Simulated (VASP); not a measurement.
# Ge (Cmcm) in VASP: further runs, part 2 of 2

VASP 6.6.1.

## (4) Single point, PBEsol

This run uses another cell than the first one, of 17.77 Å³/atom.

Contents of INCAR:

```
SYSTEM = Ge
ALGO = Normal ; EDIFF = 1E-7
ENCUT = 520 ; GGA = PS
ISIF = 2 ; ISMEAR = 1
LASPH = .TRUE. ; LCHARG = .FALSE.
LREAL = .FALSE. ; LWAVE = .FALSE.
NBANDS = 21 ; NELM = 80
PREC = Accurate ; SIGMA = 0.05
```

Contents of KPOINTS:

```
k-points
0
G
  11 11 6
  0 0 0
```

Contents of POSCAR:

```
Ge
1.0
    1.4747035411     -2.5714179840      0.0000000000
    1.4747035411      2.5714179840      0.0000000000
    0.0000000000      0.0000000000      4.6851977159
Ge
2
Direct
    0.6665500000      0.3334500000      0.2500000000
    0.3334500000      0.6665500000      0.7500000000
```

Run with:

```console
$ cat potpaw_PBE.64/Ge_d/POTCAR > POTCAR
$ mpirun -np 1 vasp_std > vasp.out
```

Wall time 26 s (1 thread of Intel Xeon 6975P-C (Granite Rapids), shared host); peak memory 0.21 GiB.

Results (log left out):

```
Free energy            : -9.3090 eV
Pressure               : 2.6 GPa
Largest force          : 0.007 eV/Å
Band gap on the k mesh : zero (bands 14 and 15 overlap by 9.65 eV)
```

Forces in eV/Å, atoms in the order of the input:
```
Ge   0.000  0.007  0.000
Ge   0.000 -0.007  0.000
```

Stress tensor (GPa, compression positive):
```
0.21 0.00 0.00
0.00 0.25 0.00
0.00 0.00 7.33
```

Levels at points of the mesh, in eV from the Fermi level:
```csv
k point,band 10,band 11,band 12,band 13,band 14,band 15,band 16,band 17,band 18,band 19
"(0.00, 0.00, 0.00)",-24.58,-13.72,-7.64,-5.82,6.67,6.78,8.80,8.92,10.31,11.52
"(0.00, 0.00, 0.50)",-24.61,-12.01,-12.01,1.82,1.82,7.85,7.85,7.96,7.96,12.82
```

Caveat: the stress differs along the axes, from 0 to 7 GPa; the PAW data sets were made with another functional, which shifts forces and pressure a little.

## (5) Single point, PBEsol

This run uses another cell than the first one, of 18.25 Å³/atom.

Contents of INCAR:

```
SYSTEM = Ge
  PREC = Accurate
  ENCUT = 520
  EDIFF = 1E-7
  ISMEAR = 1
  SIGMA = 0.05
  LREAL = .False.
  LASPH = .True.
  NELM = 60
  ALGO = Normal
  ISIF = 2
  LWAVE = .False.
  LCHARG = .False.
  GGA = PS
  NBANDS = 21
```

Contents of KPOINTS:

```
Automatic mesh
0
Gamma
  11 11 6
  0 0 0
```

Contents of POSCAR:

```
Ge
1.0
    1.4880500000     -2.5946900000      0.0000000000
    1.4880500000      2.5946900000      0.0000000000
    0.0000000000      0.0000000000      4.7276000000
Ge
2
Direct
    0.6665500000      0.3334500000      0.2500000000
    0.3334500000      0.6665500000      0.7500000000
```

Potentials or basis: VASP PAW PBE potentials, release 64 (Ge_d).

Run with:

```console
$ cat potpaw_PBE.64/Ge_d/POTCAR > POTCAR
$ mpirun -np 1 vasp_std > vasp.out
```

OUTCAR:

```text
SYSTEM = Ge
   PREC = Accurate
   ENCUT = 520
   EDIFF = 1E-7
   ISMEAR = 1
   LREAL = .False.
   LASPH = .True.
   NELM = 60
   ISIF = 2
   GGA = PS

 ion  position               nearest neighbor table
   1  0.667  0.333  0.250-
   2  0.333  0.667  0.750-

  LATTYP: Found a base centered orthorhombic cell.
 ALAT       =     2.9761000000
 B/A-ratio  =     1.7436846880
 C/A-ratio  =     1.5885218911

  Lattice vectors:

 A1 = (   1.4880500000,  -2.5946900000,   0.0000000000)
 A2 = (   1.4880500000,   2.5946900000,   0.0000000000)
 A3 = (   0.0000000000,   0.0000000000,   4.7276000000)

Analysis of symmetry for initial positions (statically):
=====================================================================
 Subroutine PRICEL returns:
 Original cell was already a primitive cell.

 Routine SETGRP: Setting up the symmetry group for a
 base centered orthorhombic supercell.

 Subroutine GETGRP returns: Found  8 space group operations
 (whereof  4 operations were pure point group operations)
 out of a pool of  8 trial point group operations.

The static configuration has the point symmetry C_2h.
 The point group associated with its full space group is D_2h.

[... 158 lines left out ...]

  energy without entropy =       -9.31837893  energy(sigma->0) =       -9.31826950

 E-fermi :   7.0271     XC(G=0): -11.6053

 val. band max:        7.0195819160   @ k =  -0.3636   0.2727   0.3333
 cond. band min:       7.0330774837   @ k =  -0.2727   0.2727   0.5000
 fundamental gap:      0.0134955678
 Fermi energy:         7.0270871976

 k-point     1 :       0.0000    0.0000    0.0000
  band No.  band energies     occupation
      1     -17.6499      2.00000
      2     -17.6470      2.00000
      3     -17.6436      2.00000
      4     -17.6386      2.00000
      5     -17.6360      2.00000
      6     -17.6348      2.00000
[... 565 lines left out ...]
     20      20.0894      0.00000
     21      21.2207      0.00000

 [... further k-points ...]

------------------------ aborting loop because EDIFF is reached ----------------------------------------

  FORCE on cell =-STRESS in cart. coord.  units (eV):
  Direction    XX          YY          ZZ          XY          YZ          ZX
  --------------------------------------------------------------------------------------
  -------------------------------------------------------------------------------------
  Total       -0.4510093     -0.3657197      1.0635399      0.0000000      0.0000000      0.0000000
  in kB      -19.7934894    -16.0503752     46.6756796      0.0000000      0.0000000      0.0000000
  external PRESSURE =       3.6106050 kB  Pullay stress =       0.0000000 kB

 VOLUME and BASIS-vectors are now :
 -----------------------------------------------------------------------------
  energy-cutoff  :      520.00
  volume of cell :       36.51
      direct lattice vectors                 reciprocal lattice vectors
     1.488050000 -2.594690000  0.000000000     0.336010215 -0.192701248  0.000000000
     1.488050000  2.594690000  0.000000000     0.336010215  0.192701248  0.000000000
     0.000000000  0.000000000  4.727600000     0.000000000  0.000000000  0.211523818

 POSITION                                       TOTAL-FORCE (eV/Angst)
 -----------------------------------------------------------------------------------
      1.48805     -0.86429      1.18190         0.000000      0.008353      0.000000
      1.48805      0.86429      3.54570         0.000000     -0.008353     -0.000000
 -----------------------------------------------------------------------------------
    total drift:                                0.000000     -0.000000     -0.000000

  FREE ENERGIE OF THE ION-ELECTRON SYSTEM (eV)
  ---------------------------------------------------
  free  energy   TOTEN  =        -9.3182147824 eV

  energy  without entropy=       -9.3183789317  energy(sigma->0) =       -9.31826950
```

OSZICAR:

```text
N       E                     dE             d eps       ncg     rms          rms(c)
DAV:   1     0.175357946401E+03    0.17536E+03   -0.14167E+04  6967   0.383E+03
DAV:   2     0.142252764242E+02   -0.16113E+03   -0.15575E+03  6083   0.593E+02
DAV:   3    -0.871613786813E+01   -0.22941E+02   -0.22732E+02  6797   0.131E+02
DAV:   4    -0.935416759777E+01   -0.63803E+00   -0.63718E+00  6856   0.251E+01
DAV:   5    -0.936347754110E+01   -0.93099E-02   -0.93096E-02  6881   0.334E+00    0.172E+00
DAV:   6    -0.933094965189E+01    0.32528E-01   -0.32958E-02  8335   0.305E+00    0.907E-01
DAV:   7    -0.931878583490E+01    0.12164E-01   -0.16808E-02  8305   0.179E+00    0.106E-01
DAV:   8    -0.931820553922E+01    0.58030E-03   -0.14841E-03  7181   0.698E-01    0.310E-02
DAV:   9    -0.931821293200E+01   -0.73928E-05   -0.33425E-05  6703   0.674E-02    0.974E-03
DAV:  10    -0.931821499609E+01   -0.20641E-05   -0.13289E-06  7262   0.945E-03    0.496E-04
DAV:  11    -0.931821483596E+01    0.16013E-06   -0.57853E-08  4224   0.450E-03    0.306E-04
DAV:  12    -0.931821478237E+01    0.53591E-07   -0.10099E-08  3909   0.114E-03
   1 F= -.93182148E+01 E0= -.93182695E+01  d E =0.164149E-03
```

stdout:

```text
POSCAR found type information on POSCAR Ge
 POSCAR found :  1 types and       2 ions
 scaLAPACK will be used
 -----------------------------------------------------------------------------
|                                                                             |
|                                                                             |
|     You enforced a specific xc type in the INCAR file but a different       |
|     I HOPE YOU KNOW WHAT YOU ARE DOING!                                     |
|                                                                             |
 -----------------------------------------------------------------------------

 LDA part: xc-table for (Slater+PW92), standard interpolation
 POSCAR, INCAR and KPOINTS ok, starting setup
 FFT: planning ... GRIDC
 FFT: planning ... GRID_SOFT
 FFT: planning ... GRID
 WAVECAR not read
 entering main loop
```

It took 27 s on 1 thread of Intel Xeon 6975P-C (Granite Rapids), shared host; peak memory 0.21 GiB.

What came out:

| Item | Value |
| --- | --- |
| Free energy | -9.3182 eV |
| Pressure | 0.4 GPa |
| Largest force | 0.008 eV/Å |
| Band gap on the k mesh | zero (bands 14 and 15 overlap by 9.37 eV) |

Forces on the atoms (eV/Å):
```
Ge   0.000  0.008  0.000
Ge   0.000 -0.008  0.000
```

Caveat: the stress differs along the axes, from -2 to 5 GPa; the PAW data sets were made with another functional, which shifts forces and pressure a little.

## (6) Single point, PBEsol

This run uses another cell than the first one, of 18.74 Å³/atom.

Contents of INCAR:

```
SYSTEM = Ge
ALGO = Normal
EDIFF = 1E-7
ENCUT = 520
GGA = PS
ISIF = 2
ISMEAR = 1
LASPH = .True.
LCHARG = .False.
LREAL = .False.
LWAVE = .False.
NBANDS = 21
NELM = 60
PREC = Accurate
SIGMA = 0.05
```

Contents of KPOINTS:

```
k-points
0
Gamma
  11 11 6
  0 0 0
```

Contents of POSCAR:

```
Ge
1.0
    1.5011612483     -2.6175518828      0.0000000000
    1.5011612483      2.6175518828      0.0000000000
    0.0000000000      0.0000000000      4.7692550098
Ge
2
Direct
    0.6665500000      0.3334500000      0.2500000000
    0.3334500000      0.6665500000      0.7500000000
```

Potentials or basis: VASP PAW PBE potentials, release 64 (Ge_d).

Run with:

```console
$ cat potpaw_PBE.64/Ge_d/POTCAR > POTCAR
$ mpirun -np 1 vasp_std > vasp.out
```

It took 26 s on 1 thread of Intel Xeon 6975P-C (Granite Rapids), shared host; peak memory 0.21 GiB.

The run converged. Its results:

* Free energy: -9.3147 eV
* Pressure: -1.6 GPa
* Largest force: 0.009 eV/Å
* Band gap on the k mesh: zero (bands 14 and 15 overlap by 9.10 eV)

Forces on the atoms (eV/Å):
```
Ge   0.000  0.009  0.000
Ge   0.000 -0.009  0.000
```

Stress tensor (GPa, compression positive):
```
-3.84  0.00  0.00
 0.00 -3.34  0.00
 0.00  0.00  2.40
```

Levels at points of the mesh, in eV from the Fermi level:
```tsv
k point	band 12	band 13	band 14	band 15	band 16	band 17
(0.00, 0.00, 0.00)	-7.52	-5.46	6.35	6.46	8.38	8.49
(0.00, 0.00, 0.50)	-11.59	1.74	1.74	7.45	7.45	7.56
```

Caveat: the stress differs along the axes, from -4 to 2 GPa; the PAW data sets were made with another functional, which shifts forces and pressure a little.

## (7) Summary

| cell | gap on the mesh (eV) | pressure (GPa) | largest force (eV/Å) |
| --- | --- | --- | --- |
| a = 2.909, b = 2.909, c = 4.598 Å, angles 90.0, 90.0, 120.3°, 2 atoms | none | 7.9 | 0.01 |
| a = 2.937, b = 2.937, c = 4.642 Å, angles 90.0, 90.0, 120.3°, 2 atoms | none | 5.1 | 0.01 |
| a = 2.964, b = 2.964, c = 4.685 Å, angles 90.0, 90.0, 120.3°, 2 atoms | none | 2.6 | 0.01 |
| a = 2.991, b = 2.991, c = 4.728 Å, angles 90.0, 90.0, 120.3°, 2 atoms | none | 0.4 | 0.01 |
| a = 3.017, b = 3.017, c = 4.769 Å, angles 90.0, 90.0, 120.3°, 2 atoms | none | -1.6 | 0.01 |

Alike in all rows: task single point; level PBEsol; potentials or basis VASP PAW PBE potentials, release 64 (Ge_d); no spin polarisation; k mesh 11 × 11 × 6; cutoff (eV) 520; smearing methfessel-paxton 0.05 eV.

Caveats: the PAW data sets were made with another functional, which shifts forces and pressure a little; the stress differs along the axes, from 4 to 14 GPa (at least some runs); the stress differs along the axes, from 2 to 10 GPa (at least some runs); the stress differs along the axes, from 0 to 7 GPa (at least some runs); the stress differs along the axes, from -2 to 5 GPa (at least some runs); the stress differs along the axes, from -4 to 2 GPa (at least some runs).

Absolute energies hang on the potentials; compare differences alone.

The gap in the log of VASP goes by the Fermi energy; the results here count the filled bands.